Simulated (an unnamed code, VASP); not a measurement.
**One calculation of CsSnI3, two programs**

```xyz
5
Lattice="6.1126 0.0000 0.0000 0.0000 6.1126 0.0000 0.0000 0.0000 6.2988" Properties=species:S:1:pos:R:3 pbc="T T T"
Cs    0.0000    0.0000    0.0000
Sn    3.0563    3.0563    3.1494
I     0.0000    3.0563    3.1494
I     3.0563    0.0000    3.1494
I     3.0563    3.0563    0.0000
```

Change from the starting cell: strain -0.015 along x and y, +0.015 along z, atoms carried along.

Alike in both runs: task single point; functional PBE; k mesh 6 × 6 × 6; occupations gaussian, width 0.03 eV; no spin polarisation.

|  | VASP | unnamed code |
| --- | --- | --- |
| version | VASP 6.6.1 | unnamed code |
| potentials or method | VASP PAW PBE potentials, release 64 (Cs_sv, Sn_d, I) | scalar-relativistic, plane waves, PAW |
| plane-wave cutoff (eV) | 520 | 420 |
| valence electrons in the cell | 44 | 74 |

|  | VASP | unnamed code | unnamed code less VASP |
| --- | --- | --- | --- |
| gap on the k mesh at the Fermi level (eV) | 0.09 | 0.10 | +0.006 |
| least direct gap on the mesh (eV) | 0.09 | 0.10 | +0.006 |
| pressure (GPa) | 1.0 | 1.0 | 0.00 |
| traceless stress, the component that is largest in VASP (GPa) | -0.75 | -0.75 | -0.001 |

VASP's potentials hold 44 valence electrons a cell and the unnamed code's 74, so a difference there can come from the potentials and not from the codes.

Spin-orbit coupling is off throughout.

How long it took:

- unnamed code: 28 s of wall time on 1 thread of an Arm Neoverse V1, started by `dft run input.yaml --threads 1 --pin off --max-ram 2560MiB --backend cpu --events-out ev --progress --plain --runs-dir out`.

Each time is that of a single run on a shared host, so it is rough. A run may also have computed things that aren't shown. The unnamed code was a development build. These times show the scale of the cost.
